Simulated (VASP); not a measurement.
A run of VASP 6.6.1:

The input POSCAR:

```
TePb
1.0
    0.0000000000      3.2678368520      3.2678368520
    3.2678368520      0.0000000000      3.2678368520
    3.2678368520      3.2678368520      0.0000000000
Pb Te
1 1
Direct
    0.0000000000      0.0000000000      0.0000000000
    0.5000000000      0.5000000000      0.5000000000
```

INCAR.step1

```
SYSTEM = TePb
PREC = Accurate
ENCUT = 500
EDIFF = 1E-8
ISMEAR = 0
SIGMA = 0.01
LREAL = .False.
LASPH = .True.
NELM = 80
ALGO = Normal
LWAVE = .True.
LCHARG = .False.
GGA = PE
```

The input INCAR.step2:

```
SYSTEM = TePb
PREC = Accurate
ENCUT = 500
EDIFF = 1E-8
ISMEAR = 0
SIGMA = 0.01
LREAL = .False.
LASPH = .True.
NELM = 1
ALGO = Exact
LWAVE = .True.
LCHARG = .False.
GGA = PE
NBANDS = 71
LOPTICS = .True.
ISTART = 1
```

INCAR.step3

```
SYSTEM = TePb
PREC = Accurate
ENCUT = 500
EDIFF = 1E-8
ISMEAR = 0
SIGMA = 0.01
LREAL = .False.
LASPH = .True.
ALGO = EVGW0
LWAVE = .False.
LCHARG = .False.
GGA = PE
NELMGW = 1
NBANDS = 71
ENCUTGW = 80.0
NOMEGA = 48
PRECFOCK = Fast
ISTART = 1
NBANDSGW = 19
```

KPOINTS

```
regular mesh
0
Gamma
  2 2 2
  0 0 0
```

Potentials or basis: VASP PAW PBE potentials, release 64 (Pb_d_GW, Te_GW).

Command:

```sh
$ cat potpaw_PBE.64/Pb_d_GW/POTCAR potpaw_PBE.64/Te_GW/POTCAR > POTCAR
$ cp INCAR.step1 INCAR
$ mpirun -np 1 vasp_std > vasp.out
$ cp INCAR.step2 INCAR
$ mpirun -np 1 vasp_std > vasp.out
$ cp INCAR.step3 INCAR
$ mpirun -np 1 vasp_std > vasp.out
```

Hardware: 1 thread of Intel(R) Xeon(R) 6975P-C (Granite Rapids), with other jobs on the host.

How long does it take, and how much memory?

Wall time 45 s on 1 thread of Intel(R) Xeon(R) 6975P-C (Granite Rapids), with other jobs on the host, peak memory 0.6 GiB. Counts: k points 3.
